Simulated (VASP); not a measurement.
# Lu (Im-3m) in VASP: further runs

Aim: see how the results for Lu move with the level of theory and the settings. Levels: r2SCAN, r2SCAN+D3(BJ), r2SCAN+D4. Tasks: relaxation of cell and atoms.

All numbers are computed with VASP 6.6.1; they aren't measurements. Logs are shortened: lines on timing, memory, paths and dates and some standing lists are left out, and cuts for length are marked.

### Step 1. The cell of the first run

The structure is cubic, space group Im-3m (No. 229). Conventional cell: a = 3.908 Å, b = 3.908 Å, c = 3.908 Å, α = 90.00°, β = 90.00°, γ = 90.00°. Lu (site symmetry m-3m) has 14 Lu at 3.38 to 3.91 Å within 4.4 Å.

This isn't the form of Lu at room conditions, which is hcp.

### Step 2. Relaxation of cell and atoms, r2SCAN

File POSCAR:

```
Lu
1.0
   -1.9541071088      1.9541071088      1.9541071088
    1.9541071088     -1.9541071088      1.9541071088
    1.9541071088      1.9541071088     -1.9541071088
Lu
1
Direct
    0.0000000000      0.0000000000      0.0000000000
```

File INCAR.step1:

```
  PREC = Accurate
  ENCUT = 600
  ISMEAR = -1
  SIGMA = 0.05
  LREAL = False
  LASPH = True
  NELM = 100
  GGA = PE
  ALGO = Normal
  EDIFF = 1E-4
  LWAVE = True
  LCHARG = False
```

File INCAR.step2:

```
  PREC = Accurate
  ENCUT = 600
  EDIFF = 1E-6
  ISMEAR = -1
  SIGMA = 0.05
  LREAL = False
  LASPH = True
  NELM = 100
  ALGO = Normal
  ISIF = 3
  LWAVE = False
  LCHARG = False
  METAGGA = R2SCAN
  LMIXTAU = True
  IBRION = 2
  NSW = 60
  EDIFFG = -0.01
  ISTART = 1
```

File KPOINTS:

```
Automatic mesh
0
Gamma
  10 10 10
```

Potentials or basis: VASP PAW PBE potentials, release 64 (Lu).

Launch:

```bash
> cat potpaw_PBE.64/Lu/POTCAR > POTCAR
> cp INCAR.step1 INCAR
> mpirun -np 1 vasp_std > vasp.out
> cp INCAR.step2 INCAR
> mpirun -np 1 vasp_std > vasp.out
```

OUTCAR:

```text
PREC = Accurate
   ENCUT = 600
   EDIFF = 1E-6
   ISMEAR = -1
   LREAL = False
   LASPH = True
   NELM = 100
   ISIF = 3
   METAGGA = R2SCAN
   IBRION = 2
   NSW = 60
   EDIFFG = -0.01
   ISTART = 1

 ion  position               nearest neighbor table
   1  0.000  0.000  0.000-

  LATTYP: Found a body centered cubic cell.
 ALAT       =     3.9082142176

  Lattice vectors:

 A1 = (  -1.9541071088,   1.9541071088,   1.9541071088)
 A2 = (   1.9541071088,  -1.9541071088,   1.9541071088)
 A3 = (   1.9541071088,   1.9541071088,  -1.9541071088)

Analysis of symmetry for initial positions (statically):
=====================================================================
 Subroutine PRICEL returns:
 Original cell was already a primitive cell.

 Routine SETGRP: Setting up the symmetry group for a
 body centered cubic supercell.

 Subroutine GETGRP returns: Found 48 space group operations
 (whereof 48 operations were pure point group operations)
 out of a pool of 48 trial point group operations.

The static configuration has the point symmetry O_h .

Analysis of symmetry for dynamics (positions and initial velocities):
=====================================================================
 Subroutine PRICEL returns:
 Original cell was already a primitive cell.

 Routine SETGRP: Setting up the symmetry group for a
 body centered cubic supercell.

 Subroutine GETGRP returns: Found 48 space group operations
 (whereof 48 operations were pure point group operations)
 out of a pool of 48 trial point group operations.

The dynamic configuration has the point symmetry O_h .

 Subroutine INISYM returns: Found 48 space group operations
 (whereof 48 operations are pure point group operations),
 and found     1 'primitive' translations

----------------------------------------------------------------------------------------

                                     Primitive cell

  volume of cell :      29.8473

  direct lattice vectors                    reciprocal lattice vectors
    -1.954107109  1.954107109  1.954107109     0.000000000  0.255871338  0.255871338
[... 135 lines left out ...]

  FORCE on cell =-STRESS in cart. coord.  units (eV):
  Direction    XX          YY          ZZ          XY          YZ          ZX
  --------------------------------------------------------------------------------------
  -------------------------------------------------------------------------------------
  Total       -0.0359525     -0.0359525     -0.0359525      0.0000000      0.0000000     -0.0000000
  in kB       -1.9298980     -1.9298980     -1.9298980      0.0000000      0.0000000     -0.0000000
  external PRESSURE =      -1.9298980 kB  Pullay stress =       0.0000000 kB

 VOLUME and BASIS-vectors are now :
 -----------------------------------------------------------------------------
  energy-cutoff  :      600.00
  volume of cell :       29.85
      direct lattice vectors                 reciprocal lattice vectors
    -1.954107109  1.954107109  1.954107109     0.000000000  0.255871338  0.255871338
     1.954107109 -1.954107109  1.954107109     0.255871338  0.000000000  0.255871338
     1.954107109  1.954107109 -1.954107109     0.255871338  0.255871338  0.000000000

 POSITION                                       TOTAL-FORCE (eV/Angst)
 -----------------------------------------------------------------------------------
      0.00000      0.00000      0.00000        -0.000000      0.000000      0.000000
 -----------------------------------------------------------------------------------
    total drift:                               -0.000000     -0.000000     -0.000000

  FREE ENERGIE OF THE ION-ELECTRON SYSTEM (eV)
  ---------------------------------------------------
  free  energy   TOTEN  =       -37.9560337532 eV

  energy  without entropy=      -37.9402823328  energy(sigma->0) =      -37.94815804

--------------------------------------- Ionic step        2  -------------------------------------------

 number of electron      24.9999994 magnetization

 Free energy of the ion-electron system (eV)
  ---------------------------------------------------
  ext. energy  EPLUGINS =         0.00000000
  ---------------------------------------------------
  free energy    TOTEN  =       -37.95604101 eV

  energy without entropy =      -37.94042996  energy(sigma->0) =      -37.94823548

 E-fermi :   2.2466     XC(G=0): -11.4946

 val. band max:        2.2018831118   @ k =   0.3000   0.2000  -0.0000
 cond. band min:       2.2950701505   @ k =   0.5000   0.5000   0.1000
 fundamental gap:      0.0931870387
 Fermi energy:         2.2466366226

 k-point     1 :       0.0000    0.0000    0.0000
  band No.  band energies     occupation
      1     -55.9198      2.00000
      2     -25.6858      2.00000
      3     -25.6858      2.00000
      4     -25.6857      2.00000
      5      -4.1236      2.00000
      6      -3.1591      2.00000
[... 433 lines left out ...]
      3     -25.8019      2.00000
      4     -25.7218      2.00000
      5      -3.1453      2.00000
      6      -3.1225      2.00000
[... 8 lines left out ...]
     15       5.6831      0.00000
     16       7.0555      0.00000

 [... further k-points ...]
[... 5 lines left out ...]
  --------------------------------------------------------------------------------------
  -------------------------------------------------------------------------------------
  Total       -0.0065281     -0.0065281     -0.0065281      0.0000000      0.0000000     -0.0000000
  in kB       -0.3522534     -0.3522534     -0.3522534      0.0000000      0.0000000     -0.0000000
  external PRESSURE =      -0.3522534 kB  Pullay stress =       0.0000000 kB

 VOLUME and BASIS-vectors are now :
 -----------------------------------------------------------------------------
  energy-cutoff  :      600.00
  volume of cell :       29.69
      direct lattice vectors                 reciprocal lattice vectors
    -1.950717821  1.950717821  1.950717821     0.000000000  0.256315903  0.256315903
     1.950717821 -1.950717821  1.950717821     0.256315903  0.000000000  0.256315903
     1.950717821  1.950717821 -1.950717821     0.256315903  0.256315903  0.000000000

 POSITION                                       TOTAL-FORCE (eV/Angst)
 -----------------------------------------------------------------------------------
     -0.00000      0.00000      0.00000         0.000000     -0.000000      0.000000
 -----------------------------------------------------------------------------------
    total drift:                               -0.000000     -0.000000     -0.000000

  FREE ENERGIE OF THE ION-ELECTRON SYSTEM (eV)
  ---------------------------------------------------
  free  energy   TOTEN  =       -37.9560410111 eV

  energy  without entropy=      -37.9404299559  energy(sigma->0) =      -37.94823548

 reached required accuracy - stopping structural energy minimisation
```

OUTCAR.step1:

```text
PREC = Accurate
   ENCUT = 600
   ISMEAR = -1
   LREAL = False
   LASPH = True
   NELM = 100
[... 670 lines left out ...]
 POSITION                                       TOTAL-FORCE (eV/Angst)
 -----------------------------------------------------------------------------------
      0.00000      0.00000      0.00000         0.000000     -0.000000      0.000000
 -----------------------------------------------------------------------------------
    total drift:                               -0.000000     -0.000000     -0.000000

  FREE ENERGIE OF THE ION-ELECTRON SYSTEM (eV)
  ---------------------------------------------------
  free  energy   TOTEN  =        -4.3889633812 eV

  energy  without entropy=       -4.3698826709  energy(sigma->0) =       -4.37942303
```

Wall time 2.9 min (1 thread of Intel Xeon 6975P-C (Granite Rapids), shared host); peak memory 0.19 GiB.

What came out:

```yaml
Free_energy: -37.9560 eV
Relaxed_volume: 29.69 Å³/atom
Relaxed_cell: a = 3.379 Å, b = 3.379 Å, c = 3.379 Å, α = 109.47°, β = 109.47°, γ = 109.47°
Space_group_after_relaxing_to_0.1_Å: Im-3m (No. 229)
Energy_gained_by_relaxing: 0.0 meV/atom
Ionic_steps: 2
Pressure_after_relaxing: 0.0 GPa
Band_gap_on_the_k_mesh: zero (an odd number of electrons rules out a gap without spin polarisation)
```

Final structure:
```yaml
crystal:
  lattice:
    - [-1.95072, 1.95072, 1.95072]
    - [1.95072, -1.95072, 1.95072]
    - [1.95072, 1.95072, -1.95072]
  atoms:
    - { symbol: Lu, position: [0.00000, 0.00000, 0.00000] }
```

Caveat: the PAW data sets were made with another functional, which shifts forces and pressure a little; spin-orbit coupling is left out, which moves the levels of the heavy elements.

(Continued in part 2 of 2.)

The gap in the log of VASP goes by the Fermi energy; the results here count the filled bands.